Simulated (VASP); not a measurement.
Set up this calculation in VASP 6.6.1, as the native input.

| Quantity | Value |
| --- | --- |
| Task | single point |
| Functional | PBE |
| Potentials or basis | VASP PAW PBE potentials, release 64 (Si, S) |
| Cutoff | 500 eV |
| k mesh | 5 × 5 × 3 |
| Occupations | gaussian, width 0.2 eV |
| Spin | no spin polarisation |
| Dipole correction | no |
| Further INCAR settings | ALGO = Normal; EDIFF = 1e-06; NBANDS = 19 |

The structure of Si4S lies in POSCAR:

```
Si4S
1.0
    2.5451831518     -2.5067479859     -0.2066892058
    2.5451831518      2.5067479859     -0.2066892058
   -1.1123579841      0.0000000000      6.6538908504
Si S
4 1
Direct
    0.6775119003      0.1668193047      0.1771742655
    0.8331806953      0.3224880997      0.8228257345
    0.3224880997      0.8331806953      0.8228257345
    0.1668193047      0.6775119003      0.1771742655
    0.5000000000      0.5000000000      0.5000000000
```

The cell was generated, and may not be a known phase.

These files were run (other wordings do the same):

INCAR

```
PREC = Accurate ; ENCUT = 500
EDIFF = 1E-6 ; ISMEAR = 0
SIGMA = 0.2 ; LREAL = F
LASPH = T ; NELM = 120
ALGO = Normal ; ISIF = 2
LWAVE = F ; LCHARG = F
GGA = PE ; NBANDS = 19
GGA_COMPAT = F
```

KPOINTS

```
regular mesh
0
Gamma
  5 5 3
```

Potentials or basis: VASP PAW PBE potentials, release 64 (Si, S).

The run is started by

```console
$ cat potpaw_PBE.64/Si/POTCAR potpaw_PBE.64/S/POTCAR > POTCAR
$ mpirun -np 1 vasp_std > vasp.out
```

It gave:

* Pressure: -0.1 GPa
* Largest force: 0.092 eV/Å
* Band gap on the k mesh: zero (bands 11 and 12 overlap by 2.37 eV)

Wall time 31 s on 1 thread of Intel Xeon 8481C, with other jobs on the host, peak memory 0.19 GiB.
